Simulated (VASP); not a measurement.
# Sc in VASP: single point with revPBE+D3(BJ)

Aim: the single point of Sc with revPBE+D3(BJ).

Program: VASP 6.6.1. These are calculated values, not measurements. Logs are shortened: lines on timing, memory, paths and dates and some standing lists are left out, and cuts for length are marked.

**1. The cell of the first run**

The cell holds a slab with vacuum, 3 atoms: a = 3.217 Å, b = 3.217 Å, c = 21.958 Å, α = 90.00°, β = 90.00°, γ = 120.00°.

**2. Single point, revPBE+D3(BJ)**

INCAR

```
SYSTEM = Sc
PREC     = Accurate       ! precision mode
ENCUT    = 400            ! plane-wave cutoff, eV
EDIFF    = 1E-6           ! SCF threshold, eV
ISMEAR   = 1              ! smearing method
SIGMA    = 0.1            ! smearing width, eV
LREAL    = .False.        ! projectors in reciprocal space
LASPH    = .True.         ! aspherical terms in the spheres
NELM     = 120            ! most SCF steps
ALGO     = Normal         ! electronic algorithm
ISIF     = 2              ! what is computed and relaxed
LWAVE    = .False.        ! write WAVECAR
LCHARG   = .False.        ! write CHGCAR
LDIPOL   = .True.       
IDIPOL   = 3            
DIPOL    = 0.5 0.5 0.437
GGA      = RE             ! functional
IVDW     = 12             ! dispersion correction
NBANDS   = 24             ! bands
GGA_COMPAT= .False.      
NELMDL   = -8
```

KPOINTS

```
regular mesh
0
Gamma
  12 12 1
  0 0 0
```

POSCAR

```
Sc
1.0
    3.2169218122      0.0000000000      0.0000000000
   -1.6084609061      2.7859360113      0.0000000000
    0.0000000000      0.0000000000     21.9577200715
Sc
3
Direct
    0.3333333333      0.6666666667      0.3187944822
    0.6666666667      0.3333333333      0.4349439725
    0.3333333333      0.6666666667      0.5565557466
```

Potentials or basis: VASP PAW PBE potentials, release 64 (Sc_sv).

The run is started by

```console
cat potpaw_PBE.64/Sc_sv/POTCAR > POTCAR
mpirun -np 1 vasp_std > vasp.out
```

OUTCAR:

```text
SYSTEM = Sc
   PREC = Accurate
   ENCUT = 400
   EDIFF = 1E-6
   ISMEAR = 1
   LREAL = .False.
   LASPH = .True.
   NELM = 120
   ISIF = 2
   GGA = RE
   IVDW = 12
   NELMDL = -8
 IVDW          = 12

 ion  position               nearest neighbor table
   1  0.333  0.667  0.319-   2 3.15   2 3.15   2 3.15
   2  0.667  0.333  0.435-   1 3.15   1 3.15   1 3.15   3 3.25   3 3.25   3 3.25
   3  0.333  0.667  0.557-   2 3.25   2 3.25   2 3.25

  LATTYP: Found a hexagonal cell.
 ALAT       =     3.2169218122
 C/A-ratio  =     6.8256928062

  Lattice vectors:

 A1 = (   3.2169218122,   0.0000000000,   0.0000000000)
 A2 = (  -1.6084609061,   2.7859360113,   0.0000000000)
 A3 = (   0.0000000000,   0.0000000000,  21.9577200715)

Analysis of symmetry for initial positions (statically):
=====================================================================
 Subroutine PRICEL returns:
 Original cell was already a primitive cell.

 Routine SETGRP: Setting up the symmetry group for a
 hexagonal supercell.

 Subroutine GETGRP returns: Found  6 space group operations
 (whereof  6 operations were pure point group operations)
 out of a pool of 24 trial point group operations.

The static configuration has the point symmetry C_3v.

Analysis of symmetry for dynamics (positions and initial velocities):
=====================================================================
 Subroutine PRICEL returns:
 Original cell was already a primitive cell.

 Routine SETGRP: Setting up the symmetry group for a
 hexagonal supercell.

 Subroutine GETGRP returns: Found  6 space group operations
 (whereof  6 operations were pure point group operations)
 out of a pool of 24 trial point group operations.

The dynamic configuration has the point symmetry C_3v.

 Subroutine INISYM returns: Found  6 space group operations
 (whereof  6 operations are pure point group operations),
 and found     1 'primitive' translations

----------------------------------------------------------------------------------------

                                     Primitive cell

  volume of cell :     196.7881

  direct lattice vectors                    reciprocal lattice vectors
     3.216921812  0.000000000  0.000000000     0.310856172  0.179472895  0.000000000
    -1.608460906  2.785936011  0.000000000     0.000000000  0.358945789  0.000000000
     0.000000000  0.000000000 21.957720071     0.000000000  0.000000000  0.045542069

  length of vectors
     3.216921812  3.216921812 21.957720071     0.358945789  0.358945789  0.045542069

  position of ions in fractional coordinates (direct lattice)
     0.333333333  0.666666667  0.318794482
[... 82 lines left out ...]
   POTIM  = 0.5000    time-step for ionic-motion
   TEBEG  =    0.0;   TEEND  =   0.0 temperature during run
   PSTRESS=    0.0 pullay stress
   NELECT =      33.0000    total number of electrons
   NUPDOWN=      -1.0000    fix difference up-down
   EMIN   =  10.00;   EMAX   =-10.00  energy-range for DOS
   EFERMI =   0.00;   METHOD = LEGACY
   ISMEAR =     1;   SIGMA  =   0.10  broadening in eV -4-tet -1-fermi 0-gaus
   EFERMI_NEDOS =   21; number of points for ismear=-14 and -15
   IALGO  =     38    algorithm
   IMIX   =      4    mixing-type and parameters
     AMIX     =   0.40;   BMIX     =  1.00
     AMIX_MAG =   1.60;   BMIX_MAG =  1.00
  volume/ion in A,a.u.               =      65.60       442.66
  Fermi-wavevector in a.u.,A,eV,Ry     =   0.902776  1.705999 11.088802  0.815004
  Thomas-Fermi vector in A             =   2.026020
   LORBIT       =      0    0 simple, 1 ext, 2 COOP (PROOUT), +10 PAW based schemes
   GGA     = RE    functional components
   LHFCALC =     F    Hartree Fock is set to
   AEXX    =    0.0000 exact exchange contribution
   IVDW    =    12    specifies the selected vdW correction
   LEPSILON=     F    determine dielectric tensor
   LRPA    =     F    only Hartree local field effects (RPA)
 non-spin polarized calculation
 Methfessel and Paxton  Order N= 1 SIGMA  =   0.10
  energy-cutoff  :      400.00
  volume of cell :      196.79
 maximum number of plane-waves:      3609
 NGX is ok and might be reduce to    24

 dipolmoment           0.000000      0.000000     -0.013129 electrons x Angstroem

 number of electron      32.9999991 magnetization

 dipolmoment           0.000000      0.000000      0.005771 electrons x Angstroem

 Free energy of the ion-electron system (eV)
  ---------------------------------------------------
  ext. energy  EPLUGINS =         0.00000000
  ---------------------------------------------------
  free energy    TOTEN  =       -16.52211337 eV

  energy without entropy =      -16.52267071  energy(sigma->0) =      -16.52229915

 E-fermi :  -0.5898     XC(G=0):  -4.4569

 val. band max:       -0.5947123203   @ k =   0.1667  -0.0000   0.0000
 cond. band min:      -0.5805808717   @ k =   0.2500   0.0833   0.0000
 fundamental gap:      0.0141314485
 Fermi energy:        -0.5898498905

 k-point     1 :       0.0000    0.0000    0.0000
  band No.  band energies     occupation
      1     -50.3929      2.00000
      2     -50.2928      2.00000
      3     -49.8275      2.00000
      4     -29.0555      2.00000
      5     -28.9666      2.00000
      6     -28.7735      2.00000
[... 502 lines left out ...]
     23       1.6461      0.00000
     24       2.3289      0.00000

------------------------ aborting loop because EDIFF is reached ----------------------------------------

 vacuum level on the upper side and lower side of the slab       (xc-potential included)        -0.137        -0.249

 Edisp (eV)   -1.57802

 E8    (eV) :    -1.1793

  FORCE on cell =-STRESS in cart. coord.  units (eV):
  Direction    XX          YY          ZZ          XY          YZ          ZX
  --------------------------------------------------------------------------------------
  -------------------------------------------------------------------------------------
  Total      -0.20436    -0.20436    -0.59281     0.00000     0.00000     0.00000
  in kB      -1.66379    -1.66379    -4.82642     0.00000     0.00000     0.00000
  external pressure =       -2.72 kB  Pullay stress =        0.00 kB

 VOLUME and BASIS-vectors are now :
 -----------------------------------------------------------------------------
  energy-cutoff  :      400.00
  volume of cell :      196.79
      direct lattice vectors                 reciprocal lattice vectors
     3.216921812  0.000000000  0.000000000     0.310856172  0.179472895  0.000000000
    -1.608460906  2.785936011  0.000000000     0.000000000  0.358945789  0.000000000
     0.000000000  0.000000000 21.957720071     0.000000000  0.000000000  0.045542069

 POSITION                                       TOTAL-FORCE (eV/Angst)
 -----------------------------------------------------------------------------------
     -0.00000      1.85729      7.00000         0.000000     -0.000000     -0.013979
      1.60846      0.92865      9.55038        -0.000000      0.000000      0.224737
     -0.00000      1.85729     12.22070         0.000000      0.000000     -0.210758
 -----------------------------------------------------------------------------------
    total drift:                                0.000000     -0.000000     -0.000574

  FREE ENERGIE OF THE ION-ELECTRON SYSTEM (eV)
  ---------------------------------------------------
  free  energy   TOTEN  =       -18.1001375700 eV

  energy  without entropy=      -18.1006949115  energy(sigma->0) =      -18.10032335

 vacuum level on the upper side and lower side of the slab         2.776         2.662
```

OSZICAR:

```text
N       E                     dE             d eps       ncg     rms          rms(c)
DAV:   1     0.502107164620E+03    0.50211E+03   -0.14056E+04  1144   0.947E+02
DAV:   2     0.135797308974E+00   -0.50197E+03   -0.49606E+03  1240   0.536E+02
DAV:   3    -0.192511184174E+02   -0.19387E+02   -0.18376E+02  1496   0.141E+02
DAV:   4    -0.199214025486E+02   -0.67028E+00   -0.65472E+00  1528   0.239E+01
[... 22 lines left out ...]
DAV:  27    -0.165220954134E+02   -0.71705E-05   -0.32137E-07   888   0.278E-03    0.635E-04
DAV:  28    -0.165221073178E+02   -0.11904E-04   -0.54447E-07   944   0.343E-03    0.549E-04
DAV:  29    -0.165221111117E+02   -0.37939E-05   -0.87019E-08   856   0.211E-03    0.296E-04
DAV:  30    -0.165221128292E+02   -0.17175E-05   -0.72517E-08   840   0.110E-03    0.225E-04
DAV:  31    -0.165221133679E+02   -0.53873E-06   -0.27452E-08   816   0.111E-03
   1 F= -.18100138E+02 E0= -.18100323E+02  d E =0.557342E-03
```

Wall time 2.5 min (1 thread of Intel Xeon 8481C, shared host); peak memory 0.27 GiB.

Results:

```
Free energy                : -18.1001 eV
Largest force              : 0.225 eV/Å
Band gap on the k mesh     : zero (an odd number of electrons rules out a gap without spin polarisation)
Dispersion energy per atom : -0.526 eV
```

Forces on the atoms (eV/Å):
```
Sc   0.000  0.000 -0.014
Sc   0.000  0.000  0.225
Sc   0.000  0.000 -0.211
```

Caveat: the PAW data sets were made with another functional, which shifts forces and pressure a little.
